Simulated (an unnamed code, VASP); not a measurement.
One calculation of MoS2, two programs

File INCAR:

```
SYSTEM = MoS2
ALGO     = Normal         ! electronic algorithm
EDIFF    = 1E-7           ! SCF threshold, eV
ENCUT    = 520            ! plane-wave cutoff, eV
ISIF     = 2              ! what is computed and relaxed
ISMEAR   = 0              ! smearing method
ISPIN    = 2              ! spin polarisation
LASPH    = .True.         ! aspherical terms in the spheres
LCHARG   = .False.        ! write CHGCAR
LDAU     = .True.         ! DFT+U
LDAUJ    = 0 0          
LDAUL    = 2 -1           ! shell
LDAUPRINT= 1            
LDAUTYPE = 2            
LDAUU    = 2 0            ! U, eV
LMAXMIX  = 4              ! l up to which the mixer works
LORBIT   = 11             ! projections on sites
LREAL    = .False.        ! projectors in reciprocal space
LWAVE    = .False.        ! write WAVECAR
MAGMOM   = 0 0 0 0 0 0    ! initial moments
NBANDS   = 39             ! bands
NELM     = 150            ! most SCF steps
PREC     = Accurate       ! precision mode
SIGMA    = 0.05           ! smearing width, eV
```

File KPOINTS:

```
k-points
0
Gamma
  7 7 2
  0 0 0
```

POSCAR

```
MoS2
1.0
    3.1610015200      0.0000000000      0.0000000000
   -1.5805007600      2.7375076200      0.0000000000
    0.0000000000      0.0000000000     12.2949997000
Mo S
2 4
Direct
    0.3333333333      0.6666666667      0.2500000000
    0.6666666667      0.3333333333      0.7500000000
    0.3333333333      0.6666666667      0.6275000000
    0.6666666667      0.3333333333      0.1275000000
    0.3333333333      0.6666666667      0.8725000000
    0.6666666667      0.3333333333      0.3725000000
```

Input for the unnamed code:

```yaml
crystal:
  lattice:
    - [3.16100152, 0.0, 0.0]
    - [-1.58050076, 2.73750762, 0.0]
    - [0.0, 0.0, 12.2949997]
  atoms:
    - { symbol: Mo, position: [0.3333333333, 0.6666666667, 0.25], spin: 0.3 }
    - { symbol: Mo, position: [0.6666666667, 0.3333333333, 0.75], spin: -0.3 }
    - { symbol: S, position: [0.3333333333, 0.6666666667, 0.6275] }
    - { symbol: S, position: [0.6666666667, 0.3333333333, 0.1275] }
    - { symbol: S, position: [0.3333333333, 0.6666666667, 0.8725] }
    - { symbol: S, position: [0.6666666667, 0.3333333333, 0.3725] }
basis:
  ecutwfc: 420
  ecutrho_ratio: 4
kpoints:
  mp_grid: { grid: [7, 7, 2] }
hamiltonian:
  xc: lda
  hubbard:
    sites:
      - { site: 0, l: d, u_eff: 2.0, starting_ns: [{ spin: up, occupation_matrix: s0up }, { spin: down, occupation_matrix: s0down }] }
      - { site: 1, l: d, u_eff: 2.0, starting_ns: [{ spin: up, occupation_matrix: s1up }, { spin: down, occupation_matrix: s1down }] }
    occupation_matrices:
      s0up:
        matrix:
          - [0.97, 0.0, 0.0, 0.0, 0.0]
          - [0.0, 0.02, 0.0, 0.0, 0.0]
          - [0.0, 0.0, 0.02, 0.0, 0.0]
          - [0.0, 0.0, 0.0, 0.02, 0.0]
          - [0.0, 0.0, 0.0, 0.0, 0.02]
      s0down:
        matrix:
          - [0.02, 0.0, 0.0, 0.0, 0.0]
          - [0.0, 0.02, 0.0, 0.0, 0.0]
          - [0.0, 0.0, 0.02, 0.0, 0.0]
          - [0.0, 0.0, 0.0, 0.97, 0.0]
          - [0.0, 0.0, 0.0, 0.0, 0.02]
      s1up:
        matrix:
          - [0.02, 0.0, 0.0, 0.0, 0.0]
          - [0.0, 0.02, 0.0, 0.0, 0.0]
          - [0.0, 0.0, 0.02, 0.0, 0.0]
          - [0.0, 0.0, 0.0, 0.97, 0.0]
          - [0.0, 0.0, 0.0, 0.0, 0.02]
      s1down:
        matrix:
          - [0.97, 0.0, 0.0, 0.0, 0.0]
          - [0.0, 0.02, 0.0, 0.0, 0.0]
          - [0.0, 0.0, 0.02, 0.0, 0.0]
          - [0.0, 0.0, 0.0, 0.02, 0.0]
          - [0.0, 0.0, 0.0, 0.0, 0.02]
    ns_hold: until_converged
scf:
  occupations: { method: gaussian, width: 0.05 }
  lower_state_search: "off"
  max_iter: 150
output:
  forces: true
  stress: true
  eigenvalues: true
  populations: true
  hubbard: { sites: [{ site: 0, l: d }, { site: 1, l: d }] }
magnetization:
  spin_polarized: true
```

Alike in both runs: task single point; functional LDA; k mesh 7 × 7 × 2; occupations gaussian, width 0.05 eV; collinear spin; Hubbard terms Mo d U = 2.0 eV.

|  | VASP | unnamed code |
| --- | --- | --- |
| version | VASP 6.6.1 | unnamed code |
| potentials or method | VASP PAW LDA potentials, release 64 (Mo_sv, S) | scalar-relativistic, plane waves, PAW |
| plane-wave cutoff (eV) | 520 | 420 |
| valence electrons in the cell | 52 | 52 |

```csv
,VASP,unnamed code,unnamed code less VASP
gap on the k mesh at the Fermi level (eV),0.96,0.92,-0.032
least direct gap on the mesh (eV),1.98,2.05,+0.068
pressure (GPa),2.3,1.0,-1.33
"traceless stress, the component that is largest in VASP (GPa)",4.61,4.58,-0.033
rms of the force components (eV/Å),0.421,0.348,-0.0726
```

LDA's correlation is that of Perdew and Zunger in VASP and of Perdew and Wang (1992) in the unnamed code. The programs project onto different local orbitals, so the same U acts differently, and such runs can settle in different states. Atom by atom the forces differ by 0.073 eV/Å (rms over components). The unnamed code's warnings: seeded moment not kept, specified occupation not kept, symmetry narrowed by occupation matrices.

Time and hardware:

|  | unnamed code | VASP |
| --- | --- | --- |
| wall time | 15 s | not given |
| run on | 4 threads | 1 core |
| processor | Intel Xeon Platinum 8488C (Sapphire Rapids) | Intel Xeon Platinum 8375C (Ice Lake) |
| launch command | `dft run input.yaml --threads 4 --pin off --max-ram 6144MiB --backend cpu --events-out ev --progress --plain --runs-dir out` | `mpirun -np 1 vasp_std > vasp.out` |

Each run was timed once on a shared host, so it is rough. A run may also have computed things that aren't shown. The unnamed code was a development build. These times show the scale of the cost.
